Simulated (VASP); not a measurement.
# Cu (Im-3m) in VASP: further runs

The runs below take Cu through single point, relaxation of cell and atoms, with PBE.

Everything below comes from runs of VASP 6.6.1. Logs are shortened: lines on timing, memory, paths and dates and some standing lists are left out, and cuts for length are marked.

## Step 1: The cell of the first run

It takes space group Im-3m (No. 229, cubic). Conventional cell: a = 2.888 Å, b = 2.888 Å, c = 2.888 Å, α = 90.00°, β = 90.00°, γ = 90.00°. Cu (site symmetry m-3m) has 14 Cu at 2.50 to 2.89 Å within 3.3 Å.

## Step 2: Single point, PBE

File INCAR:

```
SYSTEM = Cu
  PREC = Accurate
  ENCUT = 600
  EDIFF = 1E-6
  ISMEAR = 0
  SIGMA = 0.1
  LREAL = .False.
  LASPH = .True.
  NELM = 120
  ALGO = Normal
  ISIF = 2
  LWAVE = .False.
  LCHARG = .True.
  GGA = PE
  LELF = .True.
  LVHAR = .True.
  NBANDS = 12
  GGA_COMPAT = .False.
```

File KPOINTS:

```
Automatic mesh
0
Gamma
  8 8 8
  0 0 0
```

File POSCAR:

```
Cu
1.0
   -1.4439589036      1.4439589036      1.4439589036
    1.4439589036     -1.4439589036      1.4439589036
    1.4439589036      1.4439589036     -1.4439589036
Cu
1
Direct
    0.0000000000      0.0000000000      0.0000000000
```

Potentials or basis: VASP PAW PBE potentials, release 64 (Cu).

Run with:

```sh
$ cat potpaw_PBE.64/Cu/POTCAR > POTCAR
$ mpirun -np 1 vasp_std > vasp.out
```

OUTCAR:

```text
SYSTEM = Cu
   PREC = Accurate
   ENCUT = 600
   EDIFF = 1E-6
   ISMEAR = 0
   LREAL = .False.
   LASPH = .True.
   NELM = 120
   ISIF = 2
   GGA = PE

 ion  position               nearest neighbor table
   1  0.000  0.000  0.000-

  LATTYP: Found a body centered cubic cell.
 ALAT       =     2.8879178072

  Lattice vectors:

 A1 = (  -1.4439589036,   1.4439589036,   1.4439589036)
 A2 = (   1.4439589036,  -1.4439589036,   1.4439589036)
 A3 = (   1.4439589036,   1.4439589036,  -1.4439589036)

Analysis of symmetry for initial positions (statically):
=====================================================================
 Subroutine PRICEL returns:
 Original cell was already a primitive cell.

 Routine SETGRP: Setting up the symmetry group for a
 body centered cubic supercell.

 Subroutine GETGRP returns: Found 48 space group operations
 (whereof 48 operations were pure point group operations)
 out of a pool of 48 trial point group operations.

The static configuration has the point symmetry O_h .

Analysis of symmetry for dynamics (positions and initial velocities):
=====================================================================
 Subroutine PRICEL returns:
 Original cell was already a primitive cell.

 Routine SETGRP: Setting up the symmetry group for a
 body centered cubic supercell.

 Subroutine GETGRP returns: Found 48 space group operations
 (whereof 48 operations were pure point group operations)
 out of a pool of 48 trial point group operations.

The dynamic configuration has the point symmetry O_h .

 Subroutine INISYM returns: Found 48 space group operations
 (whereof 48 operations are pure point group operations),
 and found     1 'primitive' translations

----------------------------------------------------------------------------------------

                                     Primitive cell

  volume of cell :      12.0427

  direct lattice vectors                    reciprocal lattice vectors
    -1.443958904  1.443958904  1.443958904     0.000000000  0.346270243  0.346270243
     1.443958904 -1.443958904  1.443958904     0.346270243  0.000000000  0.346270243
     1.443958904  1.443958904 -1.443958904     0.346270243  0.346270243  0.000000000

  length of vectors
     2.501010185  2.501010185  2.501010185     0.489700073  0.489700073  0.489700073

  position of ions in fractional coordinates (direct lattice)
     0.000000000  0.000000000  0.000000000

  ion indices of the primitive-cell ions
   primitive index   ion index
                 1           1

----------------------------------------------------------------------------------------

 KPOINTS: Automatic mesh

Automatic generation of k-mesh.
 Grid dimensions read from file:
 generate k-points for:    8    8    8

 Generating k-lattice:

  Cartesian coordinates                     Fractional coordinates (reciprocal lattice)
     0.000000000  0.043283780  0.043283780     0.125000000  0.000000000  0.000000000
     0.043283780  0.000000000  0.043283780     0.000000000  0.125000000  0.000000000
     0.043283780  0.043283780  0.000000000     0.000000000  0.000000000  0.125000000

  Length of vectors
     0.061212509  0.061212509  0.061212509

  Shift w.r.t. Gamma in fractional coordinates (k-lattice)
     0.000000000  0.000000000  0.000000000

 Subroutine IBZKPT returns following result:
 ===========================================

 Found     29 irreducible k-points:

 Following reciprocal coordinates:
            Coordinates               Weight
  0.000000  0.000000  0.000000      1.000000
  0.125000  0.000000  0.000000     12.000000
  0.250000  0.000000  0.000000     12.000000
  0.375000  0.000000  0.000000     12.000000
  0.500000  0.000000  0.000000      6.000000
  0.125000  0.125000  0.000000     24.000000
[... 16 lines left out ...]
 -0.250000  0.250000  0.250000      6.000000
 -0.375000  0.375000  0.250000     24.000000
 [... further k-points ...]
   k-points           NKPTS =     29   k-points in BZ     NKDIM =     29   number of bands    NBANDS=     12
   number of dos      NEDOS =    301   number of ions     NIONS =      1
   total plane-waves  NPLWV =   8000
   dimension x,y,z NGX =    20 NGY =   20 NGZ =   20
   dimension x,y,z NGXF=    40 NGYF=   40 NGZF=   40
   ions per type =               1
   NGX,Y,Z   is equivalent  to a cutoff of  13.29, 13.29, 13.29 a.u.
   NGXF,Y,Z  is equivalent  to a cutoff of  26.59, 26.59, 26.59 a.u.
 SYSTEM =  Cu
   PREC   = accura    normal or accurate (medium, high low for compatibility)
   ISTART =      0    job   : 0-new  1-cont  2-samecut
   ICHARG =      2    charge: 1-file 2-atom 10-const
   ISPIN  =      1    spin polarized calculation?
   LNONCOLLINEAR =      F non collinear calculations
   LSORBIT =      F    spin-orbit coupling
   LASPH  =      T    aspherical Exc in radial PAW
   ENCUT  =  600.0 eV  44.10 Ry    6.64 a.u.   5.00  5.00  5.00*2*pi/ulx,y,z
   NELM   =    120;   NELMIN=  2; NELMDL= -5     # of ELM steps
   EDIFF  = 0.1E-05   stopping-criterion for ELM
   LREAL  =      F    real-space projection
   EDIFFG = 0.1E-04   stopping-criterion for IOM
   NSW    =      0    number of steps for IOM
   IBRION =     -1    ionic relax: 0-MD 1-quasi-New 2-CG
   NFREE  =      0    steps in history (QN), initial steepest desc. (CG)
   ISIF   =      2    stress and relaxation
   ISYM   =      2    0-nonsym 1-usesym 2-fastsym
   POTIM  = 0.5000    time-step for ionic-motion
   TEBEG  =    0.0;   TEEND  =   0.0 temperature during run
   PSTRESS=    0.0 pullay stress
   NELECT =      11.0000    total number of electrons
   NUPDOWN=      -1.0000    fix difference up-down
   EMIN   =  10.00;   EMAX   =-10.00  energy-range for DOS
   EFERMI =   0.00;   METHOD = LEGACY
   ISMEAR =     0;   SIGMA  =   0.10  broadening in eV -4-tet -1-fermi 0-gaus
   EFERMI_NEDOS =   21; number of points for ismear=-14 and -15
   IALGO  =     38    algorithm
   IMIX   =      4    mixing-type and parameters
     AMIX     =   0.40;   BMIX     =  1.00
     AMIX_MAG =   1.60;   BMIX_MAG =  1.00
  volume/ion in A,a.u.               =      12.04        81.27
  Fermi-wavevector in a.u.,A,eV,Ry     =   1.588416  3.001671 34.328385  2.523065
  Thomas-Fermi vector in A             =   2.687423
   LORBIT       =      0    0 simple, 1 ext, 2 COOP (PROOUT), +10 PAW based schemes
   GGA     = PE    functional components
   LHFCALC =     F    Hartree Fock is set to
   AEXX    =    0.0000 exact exchange contribution
   IVDW    =     0    specifies the selected vdW correction
   LEPSILON=     F    determine dielectric tensor
   LRPA    =     F    only Hartree local field effects (RPA)
 non-spin polarized calculation
 Gauss-broadening in eV      SIGMA  =   0.10
  energy-cutoff  :      600.00
  volume of cell :       12.04
 maximum number of plane-waves:       420
   NGX =  9   NGY =  9   NGZ =  9

 number of electron      11.0000004 magnetization

 Free energy of the ion-electron system (eV)
  ---------------------------------------------------
  ext. energy  EPLUGINS =         0.00000000
  ---------------------------------------------------
  free energy    TOTEN  =        -3.65668610 eV

  energy without entropy =       -3.65031302  energy(sigma->0) =       -3.65349956

 E-fermi :   7.4156     XC(G=0): -12.6172

 val. band max:        7.4033913215   @ k =   0.3750   0.1250   0.0000
 cond. band min:       7.6295338186   @ k =   0.2500   0.2500   0.0000
 fundamental gap:      0.2261424972
 Fermi energy:         7.4156009742

 k-point     1 :       0.0000    0.0000    0.0000
  band No.  band energies     occupation
      1      -1.8528      2.00000
      2       4.2905      2.00000
      3       4.2905      2.00000
      4       4.2905      2.00000
      5       5.2702      2.00000
      6       5.2702      2.00000
      7      32.2190      0.00000
      8      32.2190      0.00000
      9      32.2190      0.00000
     10      35.3353      0.00000
     11      35.3353      0.00000
     12      35.3353      0.00000

 k-point     2 :       0.1250    0.0000    0.0000
  band No.  band energies     occupation
      1      -1.2651      2.00000
      2       4.1864      2.00000
      3       4.2790      2.00000
      4       4.5087      2.00000
      5       5.1821      2.00000
      6       5.2790      2.00000
      7      27.3287      0.00000
      8      30.3851      0.00000
      9      31.0406      0.00000
     10      31.6198      0.00000
     11      32.9947      0.00000
     12      34.2979      0.00000

 k-point     3 :       0.2500    0.0000    0.0000
  band No.  band energies     occupation
      1       0.3581      2.00000
      2       3.9402      2.00000
      3       4.2326      2.00000
      4       5.0715      2.00000
      5       5.1209      2.00000
      6       5.3089      2.00000
      7      20.7193      0.00000
      8      27.3872      0.00000
      9      28.0324      0.00000
     10      29.5979      0.00000
     11      31.8297      0.00000
     12      36.2863      0.00000
[... 286 lines left out ...]
 k-point    23 :      -0.2500    0.2500    0.2500
  band No.  band energies     occupation
      1       2.0997      2.00000
      2       4.0850      2.00000
      3       4.5848      2.00000
      4       4.5848      2.00000
      5       5.0520      2.00000
      6       6.0382      2.00000
      7      21.7257      0.00000
      8      21.7257      0.00000
      9      23.3595      0.00000
     10      24.5316      0.00000
     11      38.9943      0.00000
     12      38.9943      0.00000

 k-point    24 :      -0.3750    0.3750    0.2500
  band No.  band energies     occupation
      1       3.0190      2.00000
      2       3.6223      2.00000
      3       4.5974      2.00000
      4       4.8918      2.00000
      5       5.5878      2.00000
      6       7.7725      0.00000
      7      16.6080      0.00000
      8      19.5738      0.00000
      9      22.7042      0.00000
     10      25.8542      0.00000
     11      34.6066      0.00000
     12      37.6331      0.00000

 [... further k-points ...]
[... 5 lines left out ...]
  --------------------------------------------------------------------------------------
  -------------------------------------------------------------------------------------
  Total        0.0206684      0.0206684      0.0206684     -0.0000000     -0.0000000      0.0000000
  in kB        2.7497423      2.7497423      2.7497423     -0.0000000     -0.0000000      0.0000000
  external PRESSURE =       2.7497423 kB  Pullay stress =       0.0000000 kB

 VOLUME and BASIS-vectors are now :
 -----------------------------------------------------------------------------
  energy-cutoff  :      600.00
  volume of cell :       12.04
      direct lattice vectors                 reciprocal lattice vectors
    -1.443958904  1.443958904  1.443958904     0.000000000  0.346270243  0.346270243
     1.443958904 -1.443958904  1.443958904     0.346270243  0.000000000  0.346270243
     1.443958904  1.443958904 -1.443958904     0.346270243  0.346270243  0.000000000

 POSITION                                       TOTAL-FORCE (eV/Angst)
 -----------------------------------------------------------------------------------
      0.00000      0.00000      0.00000         0.000000      0.000000      0.000000
 -----------------------------------------------------------------------------------
    total drift:                                0.000000      0.000000      0.000000

  FREE ENERGIE OF THE ION-ELECTRON SYSTEM (eV)
  ---------------------------------------------------
  free  energy   TOTEN  =        -3.6566860970 eV

  energy  without entropy=       -3.6503130168  energy(sigma->0) =       -3.65349956
```

Wall time 6.8 s (1 thread of Intel Xeon 8259CL, shared host); peak memory 0.12 GiB.

What came out:

```yaml
Free_energy: -3.6567 eV
Pressure: 0.3 GPa
```

Levels at points of the mesh, in eV from the Fermi level:
```
           k point  band 3  band 4  band 5  band 6  band 7  band 8  band 9  band 10
(0.00, 0.00, 0.00)   -3.13   -3.13   -2.15   -2.15   24.80   24.80   24.80    27.92
(0.50, 0.00, 0.00)   -2.19   -2.04   -1.44   -0.61    4.17   17.24   17.26    21.04
(0.50, 0.50, 0.50)   -1.60   -1.60   -1.60    8.04    8.04    8.04   13.37    13.37
```

Caveat: the k points lie up to 0.38 Å⁻¹ apart.

## Step 3: Single point, PBE

This run uses another cell than the first one, of 23.09 Å³/atom, 1.917 times its volume.

File INCAR:

```
SYSTEM = Cu
ALGO = Normal ; EDIFF = 1E-6
ENCUT = 600 ; GGA = PE
GGA_COMPAT = .FALSE. ; ISIF = 2
ISMEAR = 0 ; LASPH = .TRUE.
LCHARG = .FALSE. ; LREAL = .FALSE.
LWAVE = .FALSE. ; NBANDS = 12
NELM = 120 ; PREC = Accurate
SIGMA = 0.1
```

File KPOINTS:

```
k-points
0
G
  8 8 8
  0 0 0
```

File POSCAR:

```
Cu
1.0
   -1.7937377684      1.7937377684      1.7937377684
    1.7937377684     -1.7937377684      1.7937377684
    1.7937377684      1.7937377684     -1.7937377684
Cu
1
Direct
    0.0000000000      0.0000000000      0.0000000000
```

Potentials or basis: VASP PAW PBE potentials, release 64 (Cu).

Run with:

```sh
$ cat potpaw_PBE.64/Cu/POTCAR > POTCAR
$ mpirun -np 1 vasp_std > vasp.out
```

It took 15 s on 1 thread of Intel Xeon 8259CL, shared host; peak memory 0.15 GiB.

The run converged. Its results:

| Item | Value |
| --- | --- |
| Free energy | -2.5415 eV |
| Pressure | -16.5 GPa |

Levels at points of the mesh, in eV from the Fermi level:
```csv
k point,band 1,band 2,band 3,band 4,band 5,band 6,band 7,band 8,band 9,band 10
"(0.00, 0.00, 0.00)",-5.49,-1.82,-1.82,-1.82,-1.45,-1.45,16.28,16.28,16.28,18.71
"(0.50, 0.00, 0.00)",-2.56,-2.06,-1.48,-1.42,-1.20,0.63,1.58,10.86,12.13,14.56
"(0.50, 0.50, 0.50)",-2.29,-2.29,-1.26,-1.26,-1.26,5.70,5.70,5.70,6.83,9.48
```

## Step 4: Relaxation of cell and atoms, PBE

This run uses another cell than the first one, of 23.09 Å³/atom, 1.917 times its volume.

File INCAR:

```
PREC = Accurate ; ENCUT = 600
EDIFF = 1E-7 ; ISMEAR = 0
SIGMA = 0.1 ; LREAL = F
LASPH = T ; NELM = 120
ALGO = Normal ; ISIF = 3
LWAVE = F ; LCHARG = F
GGA = PE ; IBRION = 2
NSW = 80 ; EDIFFG = -0.05
GGA_COMPAT = F ; NELMIN = 4
```

File KPOINTS:

```
regular mesh
0
Gamma
  8 8 8
```

POSCAR is that of step 3.

Run with:

```sh
$ cat potpaw_PBE.64/Cu/POTCAR > POTCAR
$ mpirun -np 1 vasp_std > vasp.out
```

Run time: 2.2 min. Hardware: 1 thread of Intel Xeon 8259CL, shared host; peak memory 0.2 GiB.

Results (log left out):

```yaml
Free_energy: -3.6593 eV
Relaxed_volume: 12.12 Å³/atom
Relaxed_cell: a = 2.506 Å, b = 2.506 Å, c = 2.506 Å, α = 109.47°, β = 109.47°, γ = 109.47°
Space_group_after_relaxing_to_0.05_Å: Im-3m (No. 229)
Energy_gained_by_relaxing: 1117.8 meV/atom
Ionic_steps: 10
Pressure_after_relaxing: -0.6 GPa
```

The path:
```tsv
step	energy change (eV)	largest force (eV/Å)	pressure (GPa)	volume (Å³)
1	0.0000	0.0000	-16.46	23.09
2	-0.8075	0.0000	-18.55	16.04
3	23.8302	0.0000	2923.15	3.69
4	-0.8640	0.0000	-18.05	15.54
5	-0.4747	0.0000	88.17	8.90
6	-1.0564	0.0000	-11.78	13.55
7	-1.1087	0.0000	6.27	11.57
8	-1.1176	0.0000	-1.13	12.17
9	-1.1178	0.0000	0.80	12.00
10	-1.1178	0.0000	-0.56	12.12
```

Final structure:
```
Cu
1.0
    -1.44694    1.44694    1.44694
     1.44694   -1.44694    1.44694
     1.44694    1.44694   -1.44694
Cu
1
Cartesian
  -1.4469 1.4469 1.4469
```

Levels at points of the mesh, in eV from the Fermi level:
```tsv
k point	band 2	band 3	band 4	band 5	band 6	band 7	band 8	band 9
(0.00, 0.00, 0.00)	-3.11	-3.11	-3.11	-2.14	-2.14	24.74	24.74	29.29
(0.50, 0.00, 0.00)	-3.79	-2.18	-2.03	-1.43	-0.59	4.13	17.16	17.21
(0.50, 0.50, 0.50)	-4.57	-1.60	-1.60	-1.60	8.02	8.02	8.02	13.33
```

Caveat: the volume moved by over 15 % at a fixed basis, so the end points are rough.

## Step 5: Summary

```csv
task,cell,gap on the mesh (eV),pressure (GPa)
single point,"a = 2.501 Å, angles 109.5°, 1 atom",none,0.3
single point,"a = 3.107 Å, angles 109.5°, 1 atom",none,-16.5
relaxation of cell and atoms,"relaxed from a = 3.107 Å, angles 109.5°, 1 atom",none,-0.6
```

Alike in all rows: level PBE; potentials or basis VASP PAW PBE potentials, release 64 (Cu); no spin polarisation; k mesh 8 × 8 × 8; cutoff (eV) 600; smearing gaussian 0.1 eV.

Caveats: some runs use coarse meshes; the volume moved by over 15 % at a fixed basis, so the end points are rough (some runs).

Total energies depend on the potentials used, so only differences within one code and one set of settings carry meaning.
